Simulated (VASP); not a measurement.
# CoSn (P6/mmm) in VASP: further runs, part 2 of 2

VASP 6.6.1. Earlier steps stand in the parts before.

### 3 Single point, PBEsol (biaxial strain in the a-b plane: -6.0 %)

Contents of INCAR:

```
PREC     = Accurate       # precision mode
ENCUT    = 520            # plane-wave cutoff, eV
EDIFF    = 1E-6           # SCF threshold, eV
ISMEAR   = 0              # smearing method
SIGMA    = 0.1            # smearing width, eV
LREAL    = False          # projectors in reciprocal space
LASPH    = True           # aspherical terms in the spheres
NELM     = 80             # most SCF steps
ALGO     = Fast           # electronic algorithm
ISIF     = 2              # what is computed and relaxed
LWAVE    = False          # write WAVECAR
LCHARG   = False          # write CHGCAR
GGA      = PS             # functional
NBANDS   = 44             # bands
```

Contents of KPOINTS:

```
Automatic mesh
0
Gamma
  12 12 8
```

Contents of POSCAR:

```
CoSn
1.0
    4.9065328659      0.0000000000      0.0000000000
   -2.4532664329      4.2491821064      0.0000000000
    0.0000000000      0.0000000000      4.3185368753
Co Sn
3 3
Direct
    0.0000000000      0.5000000000      0.0000000000
    0.5000000000      0.5000000000      0.0000000000
    0.5000000000      0.0000000000      0.0000000000
    0.6666666667      0.3333333333      0.5000000000
    0.3333333333      0.6666666667      0.5000000000
    0.0000000000      0.0000000000      0.0000000000
```

Potentials or basis: VASP PAW PBE potentials, release 64 (Co, Sn_d).

Command:

```console
$ cat potpaw_PBE.64/Co/POTCAR potpaw_PBE.64/Sn_d/POTCAR > POTCAR
$ mpirun -np 1 vasp_std > vasp.out
```

Wall time 2.6 min (1 thread of Intel Xeon 6975P-C (Granite Rapids), shared host); peak memory 0.4 GiB.

It converged, with:

| Quantity | Value |
| --- | --- |
| Free energy | -36.1020 eV |
| Pressure | 17.8 GPa |
| Band gap on the k mesh | zero (an odd number of electrons rules out a gap without spin polarisation) |

Stress tensor (GPa, compression positive):
```
26.84  0.00  0.00
 0.00 26.84  0.00
 0.00  0.00 -0.30
```

Levels at points of the mesh, in eV from the Fermi level:
```csv
k point,band 30,band 31,band 32,band 33,band 34,band 35,band 36,band 37,band 38,band 39
"(0.00, 0.00, 0.00)",-0.42,-0.40,-0.40,-0.20,-0.20,0.87,0.96,1.59,1.59,2.53
"(0.50, 0.00, 0.00)",-1.07,-0.67,-0.37,-0.24,0.76,0.98,1.56,1.65,2.21,3.49
"(0.00, 0.00, 0.50)",-1.07,-1.07,-0.45,-0.34,-0.34,-0.26,-0.26,0.11,0.87,1.45
"(0.50, 0.00, 0.50)",-1.22,-1.10,-0.87,-0.57,-0.36,-0.32,0.05,0.54,1.80,4.80
```

Caveat: the cell differs from its parent crystal (biaxial strain in the a-b plane: -6.0 %); the cell stands under pressure; the PAW data sets were made with another functional, which shifts forces and pressure a little; spin-orbit coupling is left out, which moves the levels of the heavy elements; the run has no spin polarisation.

### 4 Single point, PBEsol (biaxial strain in the a-b plane: -4.0 %, then relaxed in part)

Contents of INCAR:

```
SYSTEM = CoSn
PREC = Accurate
ENCUT = 520
EDIFF = 1E-7
ISMEAR = 0
SIGMA = 0.1
LREAL = .False.
LASPH = .True.
NELM = 80
ALGO = Fast
ISIF = 2
LWAVE = .False.
LCHARG = .True.
GGA = PS
LELF = .True.
LVHAR = .True.
NBANDS = 44
```

Contents of KPOINTS:

```
Automatic mesh
0
Gamma
  12 12 8
  0 0 0
```

POSCAR: that of step 3 with these lines changed.

```diff
@@ -2,5 +2,5 @@
 1.0
-    4.9065328659      0.0000000000      0.0000000000
-   -2.4532664329      4.2491821064      0.0000000000
-    0.0000000000      0.0000000000      4.3185368753
+    5.0109271822      0.0000000000      0.0000000000
+   -2.5054635911      4.3395902363      0.0000000000
+    0.0000000000      0.0000000000      4.2614683405
 Co Sn
```

Command:

```console
$ cat potpaw_PBE.64/Co/POTCAR potpaw_PBE.64/Sn_d/POTCAR > POTCAR
$ mpirun -np 1 vasp_std > vasp.out
```

Wall time 3.6 min (1 thread of Intel Xeon 6975P-C (Granite Rapids), shared host); peak memory 0.43 GiB.

The run converged. Its results:

| Quantity | Value |
| --- | --- |
| Free energy | -36.6151 eV |
| Pressure | 10.7 GPa |
| Band gap on the k mesh | zero (an odd number of electrons rules out a gap without spin polarisation) |

Stress tensor (GPa, compression positive):
```
16.08  0.00  0.00
 0.00 16.08  0.00
 0.00  0.00 -0.08
```

Levels at points of the mesh, in eV from the Fermi level:
```csv
k point,band 31,band 32,band 33,band 34,band 35,band 36,band 37,band 38
"(0.00, 0.00, 0.00)",-0.40,-0.40,-0.27,-0.27,0.76,0.93,1.57,1.57
"(0.50, 0.00, 0.00)",-0.65,-0.38,-0.31,0.86,0.92,1.72,1.72,2.43
"(0.00, 0.00, 0.50)",-1.04,-0.47,-0.35,-0.35,-0.35,-0.35,0.02,0.76
"(0.50, 0.00, 0.50)",-1.06,-0.80,-0.51,-0.38,-0.37,0.00,0.52,1.63
```

Caveat: the cell differs from its parent crystal (biaxial strain in the a-b plane: -4.0 %, then relaxed in part); the cell stands under pressure; the PAW data sets were made with another functional, which shifts forces and pressure a little; spin-orbit coupling is left out, which moves the levels of the heavy elements; the run has no spin polarisation. Spin polarisation is off, so any magnetic state and its effect on volume and gap are missing.

### 5 Single point, PBEsol (strain along c alone, the other axes held: +2.0 %)

Contents of INCAR:

```
SYSTEM = CoSn
PREC = Accurate
ENCUT = 520
EDIFF = 1E-6
ISMEAR = 0
SIGMA = 0.1
LREAL = .FALSE.
LASPH = .TRUE.
NELM = 60
ALGO = Fast
ISIF = 2
LWAVE = .FALSE.
LCHARG = .FALSE.
GGA = PS
NBANDS = 44
```

Contents of KPOINTS:

```
Automatic mesh
0
G
  12 12 8
  0 0 0
```

POSCAR: that of step 4 with these lines changed.

```diff
@@ -2,5 +2,5 @@
 1.0
-    5.0109271822      0.0000000000      0.0000000000
-   -2.5054635911      4.3395902363      0.0000000000
-    0.0000000000      0.0000000000      4.2614683405
+    5.2197158217      0.0000000000      0.0000000000
+   -2.6098579108      4.5204065021      0.0000000000
+    0.0000000000      0.0000000000      4.2518413221
 Co Sn
```

Command:

```console
$ cat potpaw_PBE.64/Co/POTCAR potpaw_PBE.64/Sn_d/POTCAR > POTCAR
$ mpirun -np 1 vasp_std > vasp.out
```

Run time: 3.4 min. Hardware: 1 thread of Intel Xeon 6975P-C (Granite Rapids), shared host; peak memory 0.45 GiB.

It converged, with:

* Free energy: -36.9466 eV
* Pressure: -2.8 GPa
* Band gap on the k mesh: zero (an odd number of electrons rules out a gap without spin polarisation)

Stress tensor (GPa, compression positive):
```
-1.45  0.00  0.00
 0.00 -1.45  0.00
 0.00  0.00 -5.50
```

Levels at points of the mesh, in eV from the Fermi level:
| k point | band 31 | band 32 | band 33 | band 34 | band 35 | band 36 | band 37 | band 38 |
| --- | --- | --- | --- | --- | --- | --- | --- | --- |
| (0.00, 0.00, 0.00) | -0.40 | -0.40 | -0.35 | -0.35 | 0.57 | 0.68 | 1.41 | 1.41 |
| (0.50, 0.00, 0.00) | -0.61 | -0.38 | -0.36 | 0.78 | 0.96 | 1.68 | 1.76 | 2.42 |
| (0.00, 0.00, 0.50) | -0.94 | -0.46 | -0.42 | -0.42 | -0.35 | -0.35 | -0.08 | 0.57 |
| (0.50, 0.00, 0.50) | -0.96 | -0.69 | -0.44 | -0.42 | -0.36 | -0.09 | 0.47 | 1.34 |

Caveat: the cell differs from its parent crystal (strain along c alone, the other axes held: +2.0 %); the PAW data sets were made with another functional, which shifts forces and pressure a little; spin-orbit coupling is left out, which moves the levels of the heavy elements; the run has no spin polarisation. Spin polarisation is off, so any magnetic state and its effect on volume and gap are missing.

### 6 Single point, PBEsol (strain along c alone, the other axes held: +4.0 %)

Contents of INCAR:

```
  PREC = Accurate
  ENCUT = 520
  EDIFF = 1E-7
  ISMEAR = 0
  SIGMA = 0.1
  LREAL = F
  LASPH = T
  NELM = 80
  ALGO = Fast
  ISIF = 2
  LWAVE = F
  LCHARG = F
  GGA = PS
  NBANDS = 44
```

Contents of KPOINTS:

```
regular mesh
0
Gamma
  12 12 8
```

POSCAR: that of step 5 with these lines changed.

```diff
@@ -4,3 +4,3 @@
    -2.6098579108      4.5204065021      0.0000000000
-    0.0000000000      0.0000000000      4.2518413221
+    0.0000000000      0.0000000000      4.3352107598
 Co Sn
```

Potentials or basis: VASP PAW PBE potentials, release 64 (Co, Sn_d).

Command:

```console
$ cat potpaw_PBE.64/Co/POTCAR potpaw_PBE.64/Sn_d/POTCAR > POTCAR
$ mpirun -np 1 vasp_std > vasp.out
```

It took 4.2 min on 1 thread of Intel Xeon 6975P-C (Granite Rapids), shared host; peak memory 0.45 GiB.

It converged, with:

| Quantity | Value |
| --- | --- |
| Free energy | -36.8519 eV |
| Pressure | -5.0 GPa |
| Band gap on the k mesh | zero (an odd number of electrons rules out a gap without spin polarisation) |

Stress tensor (GPa, compression positive):
```
-2.57  0.00  0.00
 0.00 -2.57  0.00
 0.00  0.00 -9.95
```

Levels at points of the mesh, in eV from the Fermi level:
```csv
k point,band 32,band 33,band 34,band 35,band 36,band 37
"(0.00, 0.00, 0.00)",-0.37,-0.29,-0.29,0.60,0.66,1.37
"(0.50, 0.00, 0.00)",-0.35,-0.31,0.79,0.86,1.57,1.66
"(0.00, 0.00, 0.50)",-0.42,-0.36,-0.36,-0.33,-0.33,0.00
"(0.50, 0.00, 0.50)",-0.69,-0.42,-0.38,-0.33,-0.07,0.48
```

Caveat: the cell differs from its parent crystal (strain along c alone, the other axes held: +4.0 %); the cell stands under tension; the PAW data sets were made with another functional, which shifts forces and pressure a little; spin-orbit coupling is left out, which moves the levels of the heavy elements; the run has no spin polarisation. Spin polarisation is off, so any magnetic state and its effect on volume and gap are missing.

### 7 Overview

```csv
cell,further INCAR settings,gap on the mesh (eV),pressure (GPa)
"a = 4.907, b = 4.907, c = 4.315 Å, angles 90.0, 90.0, 120.0°, 6 atoms",ALGO = Fast; EDIFF = 1e-07; NBANDS = 44,none,17.9
"a = 4.907, b = 4.907, c = 4.319 Å, angles 90.0, 90.0, 120.0°, 6 atoms",ALGO = Fast; EDIFF = 1e-06; NBANDS = 44,none,17.8
"a = 5.011, b = 5.011, c = 4.261 Å, angles 90.0, 90.0, 120.0°, 6 atoms",ALGO = Fast; EDIFF = 1e-07; NBANDS = 44,none,10.7
"a = 5.220, b = 5.220, c = 4.252 Å, angles 90.0, 90.0, 120.0°, 6 atoms",ALGO = Fast; EDIFF = 1e-06; NBANDS = 44,none,-2.8
"a = 5.220, b = 5.220, c = 4.335 Å, angles 90.0, 90.0, 120.0°, 6 atoms",ALGO = Fast; EDIFF = 1e-07; NBANDS = 44,none,-5.0
```

Alike in all rows: task single point; level PBEsol; potentials or basis VASP PAW PBE potentials, release 64 (Co, Sn_d); no spin polarisation; k mesh 12 × 12 × 8; cutoff (eV) 520; smearing gaussian 0.1 eV.

Caveats: the PAW data sets were made with another functional, which shifts forces and pressure a little; spin-orbit coupling is left out, which moves the levels of the heavy elements; the run has no spin polarisation; the cell stands under pressure (at least some runs); the cell stands under tension (at least some runs).

Total energies depend on the potentials used, so only differences within one code and one set of settings carry meaning.
